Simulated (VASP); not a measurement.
The system is Ca4Si3N.

```xyz
8
Lattice="4.9540 -0.0317 0.0112 -0.0317 4.9394 0.0186 0.0167 0.0277 7.3808" Properties=species:S:1:pos:R:3 pbc="T T T"
Ca    2.4812    0.0306    7.1386
Ca    2.4729    0.0364    3.4097
Ca    0.0493    2.5659    7.2800
Ca    0.0609    2.3694    3.2653
Si    2.5386    2.4719    5.3101
Si   -0.1130    0.0636    1.4752
Si   -0.0323    4.9080    5.4530
N     2.4386    2.4474    3.6506
```

```yaml
Program: VASP 6.6.1
Task: relaxation of cell and atoms
Functional: PBE
Potentials_or_basis: VASP PAW PBE potentials, release 64 (Ca_sv, Si, N)
Cutoff: 600 eV
k_mesh: 4 × 4 × 4
Occupations: gaussian, width 0.2 eV
Spin: no spin polarisation
```

At the start: pressure 1.7 GPa; volume 22.57 Å³/atom.

Q: Where does the relaxation end?

A: Over 18 steps the energy falls by 25.0 meV/atom and the volume is 23.12 Å³/atom (+2.4 %); space group P1 (No. 1, to 0.1 Å) before and after.

Step by step:
| step | energy change (eV) | largest force (eV/Å) | pressure (GPa) | volume (Å³) |
| --- | --- | --- | --- | --- |
| 1 | 0.0000 | 0.8748 | 1.72 | 180.59 |
| 2 | -0.0628 | 1.4032 | -1.06 | 187.00 |
| 3 | -0.0740 | 0.9400 | -0.33 | 185.11 |
| 4 | -0.1541 | 0.3277 | -0.72 | 187.71 |
| 5 | -0.1622 | 0.3734 | -0.82 | 188.84 |
| 6 | -0.1878 | 0.1380 | -0.44 | 186.73 |
| 7 | -0.1926 | 0.1926 | -0.16 | 185.36 |
| 8 | -0.1940 | 0.3570 | 0.39 | 184.16 |
| 9 | -0.1953 | 0.1390 | 0.16 | 184.64 |
| 10 | -0.1983 | 0.0770 | 0.10 | 184.66 |
| 11 | -0.1987 | 0.0608 | 0.07 | 184.66 |
| 12 | -0.1992 | 0.0562 | 0.03 | 184.94 |
| 13 | -0.1992 | 0.0775 | 0.02 | 185.02 |
| 14 | -0.1996 | 0.0274 | -0.07 | 185.23 |
| 15 | -0.1996 | 0.0372 | -0.10 | 185.28 |
| 16 | -0.1998 | 0.0278 | -0.06 | 185.16 |
| 17 | -0.1999 | 0.0293 | -0.01 | 185.02 |
| 18 | -0.2000 | 0.0223 | -0.01 | 184.95 |

Final structure:
```yaml
crystal:
  lattice:
    - [4.99582, -0.00562, -0.00611]
    - [-0.00506, 4.99136, -0.00415]
    - [-0.00930, -0.00572, 7.41717]
  atoms:
    - { symbol: Ca, position: [0.49704, 0.00279, 0.97366] }
    - { symbol: Ca, position: [0.49783, 0.00002, 0.45328] }
    - { symbol: Ca, position: [0.00372, 0.49962, 0.97291] }
    - { symbol: Ca, position: [0.00215, 0.49828, 0.45331] }
    - { symbol: Si, position: [0.51356, 0.50477, 0.72054] }
    - { symbol: Si, position: [0.99690, 0.99922, 0.19548] }
    - { symbol: Si, position: [0.99106, 0.99712, 0.73745] }
    - { symbol: N, position: [0.49775, 0.49817, 0.49337] }
```

Caveat: an odd number of electrons without spin polarisation forces a metal; a magnetic or distorted state may lie lower.

The PBE cell relaxation behind this (8 atoms in its input) needed 50 min of wall time on one MPI rank of Intel Xeon 8259CL. The command was `mpirun -np 1 vasp_std > vasp.out`. The host was shared with other jobs, which can slow a run.
